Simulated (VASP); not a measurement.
# GaSb3 (Imm2) in VASP: single point with PBE

Aim: the single point of GaSb3 with PBE.

Program: VASP 6.6.1. These are calculated values, not measurements. Logs are shortened: lines on timing, memory, paths and dates and some standing lists are left out, and cuts for length are marked.

**1. The cell of the first run**

Symmetry: Imm2, No. 44, orthorhombic system. The conventional cell has a = 5.276 Å, b = 5.276 Å, c = 7.461 Å, α = 90.00°, β = 90.00°, γ = 90.00°. Within 4.2 Å of Ga (site symmetry mm2) lie 14 Sb at 3.17 to 3.73 Å. Within 4.2 Å of Sb (site symmetry mm2) lie 4 Ga at 3.17 to 3.29 Å and 10 Sb at 3.17 to 3.83 Å. Within 4.3 Å of Sb (site symmetry mm2) lie 10 Sb at 3.23 to 3.83 Å and 4 Ga at 3.23 Å. Sb (site symmetry mm2) has 8 Sb at 3.17 to 3.29 Å and 6 Ga at 3.73 Å within 4.2 Å.

**2. Single point, PBE**

INCAR reads:

```
SYSTEM = GaSb3
PREC = Accurate
ENCUT = 500
EDIFF = 1E-6
ISMEAR = 0
SIGMA = 0.01
LREAL = .False.
LASPH = .True.
NELM = 120
ALGO = Normal
ISIF = 2
LWAVE = .False.
LCHARG = .False.
GGA = PE
NBANDS = 22
GGA_COMPAT = .False.
```

KPOINTS reads:

```
Automatic mesh
0
Gamma
  4 4 4
  0 0 0
```

POSCAR reads:

```
GaSb3
1.0
    0.0000000000      3.7305950000      3.7305950000
    3.7305950000      0.0000000000      3.7305950000
    3.7305950000      3.7305950000      0.0000000000
Ga Sb
1 3
Direct
    0.0000000000      0.0000000000      0.0000000000
    0.2365973122      0.2634026878      0.2365973122
    0.7500000000      0.7500000000      0.7500000000
    0.5000000000      0.5000000000      0.5000000000
```

Potentials or basis: VASP PAW PBE potentials, release 64 (Ga_d, Sb).

The run is started by

```sh
cat potpaw_PBE.64/Ga_d/POTCAR potpaw_PBE.64/Sb/POTCAR > POTCAR
mpirun -np 1 vasp_std > vasp.out
```

OUTCAR:

```text
SYSTEM = GaSb3
   PREC = Accurate
   ENCUT = 500
   EDIFF = 1E-6
   ISMEAR = 0
   LREAL = .False.
   LASPH = .True.
   NELM = 120
   ISIF = 2
   GGA = PE

 ion  position               nearest neighbor table
   1  0.000  0.000  0.000-   2 3.17   2 3.17   3 3.23   3 3.23   3 3.23   3 3.23   2 3.29   2 3.29

   2  0.237  0.263  0.237-   1 3.17   1 3.17   4 3.17   4 3.17   4 3.29   1 3.29   4 3.29   1 3.29
                             3 3.63   3 3.73   3 3.73   3 3.73   3 3.73
   3  0.750  0.750  0.750-   4 3.23   4 3.23   4 3.23   1 3.23   4 3.23   1 3.23   1 3.23   1 3.23
                             2 3.63   2 3.73   2 3.73   2 3.73   2 3.73
   4  0.500  0.500  0.500-   2 3.17   2 3.17   3 3.23   3 3.23   3 3.23   3 3.23   2 3.29   2 3.29

  LATTYP: Found a face centered cubic cell.
 ALAT       =     7.4611900000

  Lattice vectors:

 A1 = (   0.0000000000,   3.7305950000,   3.7305950000)
 A2 = (   3.7305950000,   0.0000000000,   3.7305950000)
 A3 = (   3.7305950000,   3.7305950000,   0.0000000000)

Analysis of symmetry for initial positions (statically):
=====================================================================
 Subroutine PRICEL returns:
 Original cell was already a primitive cell.

 Routine SETGRP: Setting up the symmetry group for a
 face centered cubic supercell.

 Subroutine GETGRP returns: Found  4 space group operations
 (whereof  4 operations were pure point group operations)
 out of a pool of 48 trial point group operations.

The static configuration has the point symmetry C_2v.

Analysis of symmetry for dynamics (positions and initial velocities):
=====================================================================
 Subroutine PRICEL returns:
 Original cell was already a primitive cell.

 Routine SETGRP: Setting up the symmetry group for a
 face centered cubic supercell.

 Subroutine GETGRP returns: Found  4 space group operations
 (whereof  4 operations were pure point group operations)
 out of a pool of 48 trial point group operations.

The dynamic configuration has the point symmetry C_2v.

 Subroutine INISYM returns: Found  4 space group operations
 (whereof  4 operations are pure point group operations),
 and found     1 'primitive' translations

----------------------------------------------------------------------------------------

                                     Primitive cell

  volume of cell :     103.8399

  direct lattice vectors                    reciprocal lattice vectors
     0.000000000  3.730595000  3.730595000    -0.134026878  0.134026878  0.134026878
     3.730595000  0.000000000  3.730595000     0.134026878 -0.134026878  0.134026878
     3.730595000  3.730595000  0.000000000     0.134026878  0.134026878 -0.134026878

  length of vectors
     5.275858045  5.275858045  5.275858045     0.232141362  0.232141362  0.232141362

  position of ions in fractional coordinates (direct lattice)
     0.000000000  0.000000000  0.000000000
     0.236597312  0.263402688  0.236597312
     0.750000000  0.750000000  0.750000000
     0.500000000  0.500000000  0.500000000

  ion indices of the primitive-cell ions
   primitive index   ion index
                 1           1
                 2           2
                 3           3
                 4           4

----------------------------------------------------------------------------------------

 KPOINTS: Automatic mesh

Automatic generation of k-mesh.
 Grid dimensions read from file:
 generate k-points for:    4    4    4

 Generating k-lattice:

  Cartesian coordinates                     Fractional coordinates (reciprocal lattice)
    -0.033506719  0.033506719  0.033506719     0.250000000  0.000000000  0.000000000
     0.033506719 -0.033506719  0.033506719     0.000000000  0.250000000  0.000000000
     0.033506719  0.033506719 -0.033506719     0.000000000  0.000000000  0.250000000

  Length of vectors
     0.058035340  0.058035340  0.058035340

  Shift w.r.t. Gamma in fractional coordinates (k-lattice)
     0.000000000  0.000000000  0.000000000

 Subroutine IBZKPT returns following result:
 ===========================================

 Found     18 irreducible k-points:

 Following reciprocal coordinates:
            Coordinates               Weight
  0.000000  0.000000  0.000000      1.000000
  0.250000  0.000000  0.000000      4.000000
  0.000000  0.250000  0.000000      4.000000
  0.500000  0.000000  0.000000      2.000000
  0.000000  0.500000  0.000000      2.000000
  0.250000  0.250000  0.000000      4.000000
[... 10 lines left out ...]
 -0.250000  0.500000  0.250000      2.000000
  0.250000 -0.250000  0.500000      4.000000
   k-points           NKPTS =     18   k-points in BZ     NKDIM =     18   number of bands    NBANDS=     22
   number of dos      NEDOS =    301   number of ions     NIONS =      4
   total plane-waves  NPLWV =  64000
   dimension x,y,z NGX =    40 NGY =   40 NGZ =   40
   dimension x,y,z NGXF=    80 NGYF=   80 NGZF=   80
   ions per type =               1   3
   NGX,Y,Z   is equivalent  to a cutoff of  12.60, 12.60, 12.60 a.u.
   NGXF,Y,Z  is equivalent  to a cutoff of  25.21, 25.21, 25.21 a.u.
 SYSTEM =  GaSb3
   PREC   = accura    normal or accurate (medium, high low for compatibility)
   ISTART =      0    job   : 0-new  1-cont  2-samecut
   ICHARG =      2    charge: 1-file 2-atom 10-const
   ISPIN  =      1    spin polarized calculation?
   LNONCOLLINEAR =      F non collinear calculations
   LSORBIT =      F    spin-orbit coupling
   LASPH  =      T    aspherical Exc in radial PAW
   ENCUT  =  500.0 eV  36.75 Ry    6.06 a.u.   9.62  9.62  9.62*2*pi/ulx,y,z
   NELM   =    120;   NELMIN=  2; NELMDL= -5     # of ELM steps
   EDIFF  = 0.1E-05   stopping-criterion for ELM
   LREAL  =      F    real-space projection
   EDIFFG = 0.1E-04   stopping-criterion for IOM
   NSW    =      0    number of steps for IOM
   IBRION =     -1    ionic relax: 0-MD 1-quasi-New 2-CG
   NFREE  =      0    steps in history (QN), initial steepest desc. (CG)
   ISIF   =      2    stress and relaxation
   ISYM   =      2    0-nonsym 1-usesym 2-fastsym
   POTIM  = 0.5000    time-step for ionic-motion
   TEBEG  =    0.0;   TEEND  =   0.0 temperature during run
   PSTRESS=    0.0 pullay stress
   NELECT =      28.0000    total number of electrons
   NUPDOWN=      -1.0000    fix difference up-down
   EMIN   =  10.00;   EMAX   =-10.00  energy-range for DOS
   EFERMI =   0.00;   METHOD = LEGACY
   ISMEAR =     0;   SIGMA  =   0.01  broadening in eV -4-tet -1-fermi 0-gaus
   EFERMI_NEDOS =   21; number of points for ismear=-14 and -15
   IALGO  =     38    algorithm
   IMIX   =      4    mixing-type and parameters
     AMIX     =   0.40;   BMIX     =  1.00
     AMIX_MAG =   1.60;   BMIX_MAG =  1.00
  volume/ion in A,a.u.               =      25.96       175.19
  Fermi-wavevector in a.u.,A,eV,Ry     =   1.057644  1.998657 15.219617  1.118610
  Thomas-Fermi vector in A             =   2.192924
   LORBIT       =      0    0 simple, 1 ext, 2 COOP (PROOUT), +10 PAW based schemes
   GGA     = PE    functional components
   LHFCALC =     F    Hartree Fock is set to
   AEXX    =    0.0000 exact exchange contribution
   IVDW    =     0    specifies the selected vdW correction
   LEPSILON=     F    determine dielectric tensor
   LRPA    =     F    only Hartree local field effects (RPA)
 non-spin polarized calculation
 Gauss-broadening in eV      SIGMA  =   0.01
  energy-cutoff  :      500.00
  volume of cell :      103.84
 maximum number of plane-waves:      2685
 NGX is ok and might be reduce to    40

 number of electron      28.0000014 magnetization

 Free energy of the ion-electron system (eV)
  ---------------------------------------------------
  ext. energy  EPLUGINS =         0.00000000
  ---------------------------------------------------
  free energy    TOTEN  =       -14.27415239 eV

  energy without entropy =      -14.27327444  energy(sigma->0) =      -14.27371342

 E-fermi :   7.5090     XC(G=0): -10.1997

 val. band max:        7.5076289469   @ k =   0.0000   0.5000   0.2500
 cond. band min:       7.5207401260   @ k =   0.5000   0.2500   0.0000
 fundamental gap:      0.0131111791
 Fermi energy:         7.5089702438

 k-point     1 :       0.0000    0.0000    0.0000
  band No.  band energies     occupation
      1      -7.3783      2.00000
      2      -7.3756      2.00000
      3      -7.3734      2.00000
      4      -7.3625      2.00000
      5      -7.3616      2.00000
      6      -5.0059      2.00000
[... 14 lines left out ...]
     21      14.1453      0.00000
     22      14.2062      0.00000

 k-point     2 :       0.2500    0.0000    0.0000
  band No.  band energies     occupation
      1      -7.3802      2.00000
      2      -7.3748      2.00000
      3      -7.3723      2.00000
      4      -7.3633      2.00000
      5      -7.3618      2.00000
      6      -4.5257      2.00000
[... 14 lines left out ...]
     21      12.5990      0.00000
     22      13.0460      0.00000

 k-point     3 :       0.0000    0.2500    0.0000
  band No.  band energies     occupation
      1      -7.3772      2.00000
      2      -7.3767      2.00000
      3      -7.3740      2.00000
      4      -7.3622      2.00000
      5      -7.3619      2.00000
      6      -4.5389      2.00000
[... 14 lines left out ...]
     21      12.5923      0.00000
     22      13.0172      0.00000
[... 326 lines left out ...]
 k-point    17 :      -0.2500    0.5000    0.2500
  band No.  band energies     occupation
      1      -7.3803      2.00000
      2      -7.3759      2.00000
      3      -7.3719      2.00000
      4      -7.3648      2.00000
      5      -7.3618      2.00000
      6      -2.3564      2.00000
[... 14 lines left out ...]
     21      11.4992      0.00000
     22      15.4704      0.00000

 k-point    18 :       0.2500   -0.2500    0.5000
  band No.  band energies     occupation
      1      -7.3789      2.00000
      2      -7.3778      2.00000
      3      -7.3708      2.00000
      4      -7.3655      2.00000
      5      -7.3619      2.00000
      6      -2.4173      2.00000
[... 14 lines left out ...]
     21      11.5904      0.00000
     22      15.5247      0.00000

------------------------ aborting loop because EDIFF is reached ----------------------------------------

  FORCE on cell =-STRESS in cart. coord.  units (eV):
  Direction    XX          YY          ZZ          XY          YZ          ZX
  --------------------------------------------------------------------------------------
  -------------------------------------------------------------------------------------
  Total       -1.6462221     -1.3256838     -1.6462221      0.0000000      0.0000000     -0.2649298
  in kB      -25.4000571    -20.4543756    -25.4000571      0.0000000      0.0000000     -4.0876820
  external PRESSURE =     -23.7514966 kB  Pullay stress =       0.0000000 kB

 VOLUME and BASIS-vectors are now :
 -----------------------------------------------------------------------------
  energy-cutoff  :      500.00
  volume of cell :      103.84
      direct lattice vectors                 reciprocal lattice vectors
     0.000000000  3.730595000  3.730595000    -0.134026878  0.134026878  0.134026878
     3.730595000  0.000000000  3.730595000     0.134026878 -0.134026878  0.134026878
     3.730595000  3.730595000  0.000000000     0.134026878  0.134026878 -0.134026878

 POSITION                                       TOTAL-FORCE (eV/Angst)
 -----------------------------------------------------------------------------------
      0.00000      0.00000      0.00000         0.000000     -0.049935      0.000000
      1.86530      1.76530      1.86530        -0.000000     -0.052908     -0.000000
      5.59589      5.59589      5.59589         0.000000      0.160925      0.000000
      3.73060      3.73060      3.73060         0.000000     -0.058082      0.000000
 -----------------------------------------------------------------------------------
    total drift:                                0.000000     -0.000109      0.000000

  FREE ENERGIE OF THE ION-ELECTRON SYSTEM (eV)
  ---------------------------------------------------
  free  energy   TOTEN  =       -14.2741523916 eV

  energy  without entropy=      -14.2732744398  energy(sigma->0) =      -14.27371342
```

Wall time 39 s (1 thread of Intel Xeon 8481C, shared host); peak memory 0.25 GiB.

Results:

| Property | Result |
| --- | --- |
| Free energy | -14.2742 eV |
| Pressure | -2.4 GPa |
| Largest force | 0.161 eV/Å |
| Band gap on the k mesh | zero (bands 14 and 15 overlap by 3.59 eV) |

Forces on the atoms (eV/Å):
```
Ga   0.000 -0.050  0.000
Sb   0.000 -0.053  0.000
Sb   0.000  0.161  0.000
Sb   0.000 -0.058  0.000
```

Caveat: the k points lie up to 0.36 Å⁻¹ apart, too coarse for converged energies and pressures of a metal; spin-orbit coupling is left out, which moves the levels of the heavy elements.
